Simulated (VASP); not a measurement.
# Fe in VASP: notebook

Runs on Fe. Level: PBEsol. Tasks: single point.

Everything below comes from runs of VASP 6.6.1. Logs are shortened: lines on timing, memory, paths and dates and some standing lists are left out, and cuts for length are marked.

## (1) The cell of the first run

The cell holds a slab with vacuum, 3 atoms: a = 2.415 Å, b = 3.943 Å, c = 18.276 Å, α = 90.00°, β = 90.00°, γ = 90.00°.

## (2) Single point, PBEsol, collinear spin, ferromagnetic start

INCAR reads:

```
SYSTEM = Fe
PREC = Accurate
ENCUT = 520
EDIFF = 1E-6
ISMEAR = -1
SIGMA = 0.08
LREAL = .FALSE.
LASPH = .TRUE.
NELM = 150
ALGO = Normal
ISIF = 2
LWAVE = .FALSE.
LCHARG = .TRUE.
ISPIN = 2
MAGMOM = 2.5 2.5 2.5
LORBIT = 11
LMAXMIX = 4
LDIPOL = .TRUE.
IDIPOL = 3
DIPOL = 0.5 0.5 0.500
GGA = PS
LELF = .TRUE.
LVHAR = .TRUE.
LVACPOTAV = .TRUE.
NBANDS = 23
```

KPOINTS reads:

```
regular mesh
0
G
  14 8 1
  0 0 0
```

POSCAR reads:

```
Fe
1.0
    2.4145914292      0.0000000000      0.0000000000
    0.0000000000      3.9430112925      0.0000000000
    0.0000000000      0.0000000000     18.2765000000
Fe
3
Direct
    0.3333333335      0.0000000000      0.4377206076
    0.9999999995      0.5000000000      0.4999999998
    0.6666666665      0.0000000000      0.5622793924
```

Potentials or basis: VASP PAW PBE potentials, release 64 (Fe).

Started as:

```
> cat potpaw_PBE.64/Fe/POTCAR > POTCAR
> mpirun -np 1 vasp_std > vasp.out
```

OUTCAR:

```text
SYSTEM = Fe
   PREC = Accurate
   ENCUT = 520
   EDIFF = 1E-6
   ISMEAR = -1
   LREAL = .FALSE.
   LASPH = .TRUE.
   NELM = 150
   ISIF = 2
   ISPIN = 2
   LORBIT = 11
   GGA = PS

 ion  position               nearest neighbor table
   1  0.333  0.000  0.438-   2 2.41   2 2.41   3 2.41   2 2.79   2 2.79   3 2.79
   2  1.000  0.500  0.500-   1 2.41   1 2.41   3 2.41   3 2.41   1 2.79   1 2.79   3 2.79   3 2.79

   3  0.667  0.000  0.562-   1 2.41   2 2.41   2 2.41   1 2.79   2 2.79   2 2.79

  LATTYP: Found a simple orthorhombic cell.
 ALAT       =     2.4145914292
 B/A-ratio  =     1.6329931618
 C/A-ratio  =     7.5691894616

  Lattice vectors:

 A1 = (   2.4145914292,   0.0000000000,   0.0000000000)
 A2 = (   0.0000000000,   3.9430112925,   0.0000000000)
 A3 = (   0.0000000000,   0.0000000000,  18.2765000000)

Analysis of symmetry for initial positions (statically):
=====================================================================
 Subroutine PRICEL returns:
 Original cell was already a primitive cell.

 Routine SETGRP: Setting up the symmetry group for a
 simple orthorhombic supercell.

 Subroutine GETGRP returns: Found  4 space group operations
 (whereof  4 operations were pure point group operations)
 out of a pool of  8 trial point group operations.

The static configuration has the point symmetry C_2h.

Analysis of symmetry for dynamics (positions and initial velocities):
=====================================================================
 Subroutine PRICEL returns:
 Original cell was already a primitive cell.

 Routine SETGRP: Setting up the symmetry group for a
 simple orthorhombic supercell.

 Subroutine GETGRP returns: Found  4 space group operations
 (whereof  4 operations were pure point group operations)
 out of a pool of  8 trial point group operations.

The dynamic configuration has the point symmetry C_2h.

Analysis of structural, dynamic, and magnetic symmetry:
=====================================================================
 Subroutine PRICEL returns:
 Original cell was already a primitive cell.

 Routine SETGRP: Setting up the symmetry group for a
 simple orthorhombic supercell.

 Subroutine GETGRP returns: Found  4 space group operations
 (whereof  4 operations were pure point group operations)
 out of a pool of  8 trial point group operations.

The overall configuration has the point symmetry C_2h.

 Subroutine INISYM returns: Found  4 space group operations
 (whereof  4 operations are pure point group operations),
 and found     1 'primitive' translations

----------------------------------------------------------------------------------------

                                     Primitive cell

  volume of cell :     174.0062

  direct lattice vectors                    reciprocal lattice vectors
     2.414591429  0.000000000  0.000000000     0.414148741  0.000000000  0.000000000
     0.000000000  3.943011293  0.000000000     0.000000000  0.253613273  0.000000000
     0.000000000  0.000000000 18.276500000     0.000000000  0.000000000  0.054715071

  length of vectors
     2.414591429  3.943011293 18.276500000     0.414148741  0.253613273  0.054715071

  position of ions in fractional coordinates (direct lattice)
     0.333333334  0.000000000  0.437720608
     0.999999999  0.500000000  0.500000000
     0.666666666  0.000000000  0.562279392

  ion indices of the primitive-cell ions
   primitive index   ion index
                 1           1
                 2           2
                 3           3

----------------------------------------------------------------------------------------

 KPOINTS: regular mesh

Automatic generation of k-mesh.
 Grid dimensions read from file:
 generate k-points for:   14    8    1

 Generating k-lattice:

  Cartesian coordinates                     Fractional coordinates (reciprocal lattice)
     0.029582053  0.000000000  0.000000000     0.071428571  0.000000000  0.000000000
     0.000000000  0.031701659  0.000000000     0.000000000  0.125000000  0.000000000
     0.000000000  0.000000000  0.054715071     0.000000000  0.000000000  1.000000000

  Length of vectors
     0.029582053  0.031701659  0.054715071

  Shift w.r.t. Gamma in fractional coordinates (k-lattice)
     0.000000000  0.000000000  0.000000000

 Subroutine IBZKPT returns following result:
 ===========================================

 Found     40 irreducible k-points:

 Following reciprocal coordinates:
            Coordinates               Weight
  0.000000  0.000000  0.000000      1.000000
  0.071429  0.000000  0.000000      2.000000
  0.142857  0.000000  0.000000      2.000000
  0.214286  0.000000  0.000000      2.000000
  0.285714  0.000000  0.000000      2.000000
  0.357143  0.000000  0.000000      2.000000
[... 16 lines left out ...]
  0.428571  0.250000  0.000000      4.000000
  0.500000  0.250000  0.000000      2.000000
 [... further k-points ...]
   k-points           NKPTS =     40   k-points in BZ     NKDIM =     40   number of bands    NBANDS=     23
   number of dos      NEDOS =    301   number of ions     NIONS =      3
   total plane-waves  NPLWV =  75600
   dimension x,y,z NGX =    18 NGY =   30 NGZ =  140
   dimension x,y,z NGXF=    36 NGYF=   60 NGZF=  280
   ions per type =               3
   NGX,Y,Z   is equivalent  to a cutoff of  12.39, 12.65, 12.73 a.u.
   NGXF,Y,Z  is equivalent  to a cutoff of  24.79, 25.30, 25.47 a.u.
 SYSTEM =  Fe
   PREC   = accura    normal or accurate (medium, high low for compatibility)
   ISTART =      0    job   : 0-new  1-cont  2-samecut
   ICHARG =      2    charge: 1-file 2-atom 10-const
   ISPIN  =      2    spin polarized calculation?
   LNONCOLLINEAR =      F non collinear calculations
   LSORBIT =      F    spin-orbit coupling
   LASPH  =      T    aspherical Exc in radial PAW
   ENCUT  =  520.0 eV  38.22 Ry    6.18 a.u.   4.49  7.33 33.98*2*pi/ulx,y,z
   NELM   =    150;   NELMIN=  2; NELMDL= -5     # of ELM steps
   EDIFF  = 0.1E-05   stopping-criterion for ELM
   LREAL  =      F    real-space projection
   EDIFFG = 0.1E-04   stopping-criterion for IOM
   NSW    =      0    number of steps for IOM
   IBRION =     -1    ionic relax: 0-MD 1-quasi-New 2-CG
   NFREE  =      0    steps in history (QN), initial steepest desc. (CG)
   ISIF   =      2    stress and relaxation
   ISYM   =      2    0-nonsym 1-usesym 2-fastsym
   POTIM  = 0.5000    time-step for ionic-motion
   TEBEG  =    0.0;   TEEND  =   0.0 temperature during run
   PSTRESS=    0.0 pullay stress
   NELECT =      24.0000    total number of electrons
   NUPDOWN=      -1.0000    fix difference up-down
   EMIN   =  10.00;   EMAX   =-10.00  energy-range for DOS
   EFERMI =   0.00;   METHOD = LEGACY
   ISMEAR =    -1;   SIGMA  =   0.08  broadening in eV -4-tet -1-fermi 0-gaus
   EFERMI_NEDOS =   21; number of points for ismear=-14 and -15
   IALGO  =     38    algorithm
   IMIX   =      4    mixing-type and parameters
     AMIX     =   0.40;   BMIX     =  1.00
     AMIX_MAG =   1.60;   BMIX_MAG =  1.00
  volume/ion in A,a.u.               =      58.00       391.42
  Fermi-wavevector in a.u.,A,eV,Ry     =   0.845844  1.598414  9.734320  0.715452
  Thomas-Fermi vector in A             =   1.961097
   LORBIT       =     11    0 simple, 1 ext, 2 COOP (PROOUT), +10 PAW based schemes
   GGA     = PS    functional components
   LHFCALC =     F    Hartree Fock is set to
   AEXX    =    0.0000 exact exchange contribution
   IVDW    =     0    specifies the selected vdW correction
   LEPSILON=     F    determine dielectric tensor
   LRPA    =     F    only Hartree local field effects (RPA)
 spin polarized calculation
  energy-cutoff  :      520.00
  volume of cell :      174.01
 maximum number of plane-waves:      4765
 NGX is ok and might be reduce to    18
   NGX =  9   NGY = 15   NGZ = 67

 dipolmoment           0.000000      0.000000     -0.000000 electrons x Angstroem

 number of electron      24.0000015 magnetization       8.3072220

 dipolmoment           0.000000      0.000000      0.000000 electrons x Angstroem

 Free energy of the ion-electron system (eV)
  ---------------------------------------------------
  ext. energy  EPLUGINS =         0.00000000
  ---------------------------------------------------
  free energy    TOTEN  =       -23.14714398 eV

  energy without entropy =      -23.07701758  energy(sigma->0) =      -23.11208078

 E-fermi :  -2.1574     XC(G=0):  -3.7356

 val. band max:       -2.1694972906   @ k =   0.2143   0.0000   0.0000
 cond. band min:      -2.1545521448   @ k =   0.1429   0.5000   0.0000
 fundamental gap:      0.0149451458
 Fermi energy:        -2.1574387793

 spin component 1

 k-point     1 :       0.0000    0.0000    0.0000
  band No.  band energies     occupation
      1      -9.2133      1.00000
      2      -6.5741      1.00000
      3      -6.3557      1.00000
      4      -5.7044      1.00000
      5      -5.4641      1.00000
      6      -5.0565      1.00000
[... 15 lines left out ...]
     22       3.4228      0.00000
     23       3.6200      0.00000

 k-point     2 :       0.0714    0.0000    0.0000
  band No.  band energies     occupation
      1      -9.0709      1.00000
      2      -6.4546      1.00000
      3      -6.2411      1.00000
      4      -5.6580      1.00000
      5      -5.4955      1.00000
      6      -5.0997      1.00000
[... 15 lines left out ...]
     22       3.5599      0.00000
     23       3.7511      0.00000

 k-point     3 :       0.1429    0.0000    0.0000
  band No.  band energies     occupation
      1      -8.6630      1.00000
      2      -6.1761      1.00000
      3      -5.9167      1.00000
      4      -5.5968      1.00000
      5      -5.4983      1.00000
      6      -5.1439      1.00000
[... 15 lines left out ...]
     22       3.9673      0.00000
     23       4.1401      0.00000
[... 495 lines left out ...]
 k-point    23 :       0.4286    0.2500    0.0000
  band No.  band energies     occupation
      1      -6.7190      1.00000
      2      -6.4986      1.00000
      3      -5.8296      1.00000
      4      -5.7047      1.00000
      5      -5.4968      1.00000
      6      -5.4284      1.00000
[... 15 lines left out ...]
     22       6.7362      0.00000
     23       7.0388      0.00000

 k-point    24 :       0.5000    0.2500    0.0000
  band No.  band energies     occupation
      1      -6.6936      1.00000
      2      -6.5794      1.00000
      3      -5.8814      1.00000
      4      -5.7413      1.00000
      5      -5.4931      1.00000
      6      -5.4892      1.00000
[... 15 lines left out ...]
     22       6.5691      0.00000
     23       7.1388      0.00000

 [... further k-points ...]

 spin component 2

 k-point     1 :       0.0000    0.0000    0.0000
  band No.  band energies     occupation
      1      -8.7631      1.00000
      2      -5.3361      1.00000
      3      -4.6085      1.00000
      4      -3.6516      1.00000
      5      -3.2880      1.00000
      6      -3.2564      1.00000
[... 15 lines left out ...]
     22       3.6550      0.00000
     23       4.0467      0.00000

 k-point     2 :       0.0714    0.0000    0.0000
  band No.  band energies     occupation
      1      -8.6207      1.00000
      2      -5.2003      1.00000
      3      -4.5019      1.00000
      4      -3.6053      1.00000
      5      -3.3372      1.00000
      6      -3.2276      1.00000
[... 15 lines left out ...]
     22       3.7974      0.00000
     23       4.1712      0.00000

 k-point     3 :       0.1429    0.0000    0.0000
  band No.  band energies     occupation
      1      -8.2066      1.00000
      2      -4.8268      1.00000
      3      -4.2335      1.00000
      4      -3.4775      1.00000
      5      -3.4756      1.00000
      6      -3.1123      0.99999
[... 15 lines left out ...]
     22       4.2153      0.00000
     23       4.5415      0.00000
[... 495 lines left out ...]
 k-point    23 :       0.4286    0.2500    0.0000
  band No.  band energies     occupation
      1      -5.1614      1.00000
      2      -4.5967      1.00000
      3      -3.8048      1.00000
      4      -3.7445      1.00000
      5      -3.4511      1.00000
      6      -3.2656      1.00000
[... 15 lines left out ...]
     22       7.3799      0.00000
     23       7.5232      0.00000

 k-point    24 :       0.5000    0.2500    0.0000
  band No.  band energies     occupation
      1      -4.9048      1.00000
      2      -4.7714      1.00000
      3      -3.8258      1.00000
      4      -3.7904      1.00000
      5      -3.4790      1.00000
      6      -3.3053      1.00000
[... 15 lines left out ...]
     22       7.4014      0.00000
     23       7.7852      0.00000

 [... further k-points ...]
[... 5 lines left out ...]
  --------------------------------------------------------------------------------------
  -------------------------------------------------------------------------------------
  Total       -1.4979771     -3.1753540     -1.4671012      0.0000000      0.0000000     -0.8558913
  in kB      -13.7927556    -29.2373515    -13.5084629      0.0000000      0.0000000     -7.8806941
  external PRESSURE =     -18.8461900 kB  Pullay stress =       0.0000000 kB

 VOLUME and BASIS-vectors are now :
 -----------------------------------------------------------------------------
  energy-cutoff  :      520.00
  volume of cell :      174.01
      direct lattice vectors                 reciprocal lattice vectors
     2.414591429  0.000000000  0.000000000     0.414148741  0.000000000  0.000000000
     0.000000000  3.943011293  0.000000000     0.000000000  0.253613273  0.000000000
     0.000000000  0.000000000 18.276500000     0.000000000  0.000000000  0.054715071

 POSITION                                       TOTAL-FORCE (eV/Angst)
 -----------------------------------------------------------------------------------
      0.80486      0.00000      8.00000         0.376173      0.000000      0.642795
      2.41459      1.97151      9.13825         0.000000      0.000000      0.000000
      1.60973      0.00000     10.27650        -0.376173      0.000000     -0.642795
 -----------------------------------------------------------------------------------
    total drift:                                0.000000      0.000000      0.000002

  FREE ENERGIE OF THE ION-ELECTRON SYSTEM (eV)
  ---------------------------------------------------
  free  energy   TOTEN  =       -23.1471439828 eV

  energy  without entropy=      -23.0770175756  energy(sigma->0) =      -23.11208078

 vacuum level on the upper side and lower side of the slab         2.089         2.089

 total charge

# of ion       s       p       d       tot
------------------------------------------
    1        0.484   0.350   6.217   7.051
    2        0.487   0.455   6.243   7.185
    3        0.484   0.350   6.217   7.051
--------------------------------------------------
tot          1.454   1.155  18.678  21.288

 magnetization (x)

# of ion       s       p       d       tot
------------------------------------------
    1        0.013   0.007   2.783   2.802
    2       -0.011  -0.031   2.472   2.430
    3        0.013   0.007   2.783   2.802
--------------------------------------------------
tot          0.014  -0.017   8.038   8.034
```

Wall time 9.7 min (1 thread of AMD EPYC 7R43 (Zen 3), shared host); peak memory 0.43 GiB.

What came out:

```
Free energy                                           : -23.1471 eV
Largest force                                         : 0.745 eV/Å
Net moment                                            : 8.31 μB per cell
Site moments                                          : Fe +2.80, +2.43 μB
Valence electrons inside the program's atomic spheres : Fe 7.05, 7.18
```

Forces in eV/Å, atoms in the order of the input:
```
Fe   0.376  0.000  0.643
Fe   0.000  0.000  0.000
Fe  -0.376  0.000 -0.643
```

Levels at points of the mesh, in eV from the Fermi level:
Spin up:
```csv
k point,band 12,band 13,band 14,band 15,band 16,band 17,band 18,band 19,band 20,band 21
"(0.00, 0.00, 0.00)",-1.37,-1.33,-1.23,-1.07,-0.80,-0.51,1.10,2.74,3.88,4.18
"(0.50, 0.00, 0.00)",-1.24,-1.14,-0.53,-0.18,1.48,2.37,4.24,5.65,7.07,8.88
"(0.00, 0.50, 0.00)",-1.30,-1.18,-1.08,-0.96,-0.75,-0.53,0.44,0.92,1.78,5.41
"(0.50, 0.50, 0.00)",-1.19,-0.85,-0.14,-0.02,1.89,2.69,4.49,6.41,7.12,7.24
```
Spin down:
```csv
k point,band 5,band 6,band 7,band 8,band 9,band 10,band 11,band 12
"(0.00, 0.00, 0.00)",-1.13,-1.10,-0.70,-0.65,0.21,0.61,0.81,1.56
"(0.50, 0.00, 0.00)",-1.38,-1.11,-0.41,0.05,0.65,1.16,1.29,1.70
"(0.00, 0.50, 0.00)",-1.06,-0.93,-0.91,-0.15,-0.02,1.02,1.37,1.46
"(0.50, 0.50, 0.00)",-0.98,-0.94,0.10,0.16,0.45,1.01,1.06,1.56
```

Caveat: the PAW data sets were made with another functional, which shifts forces and pressure a little.

[end of part 1 of 2]
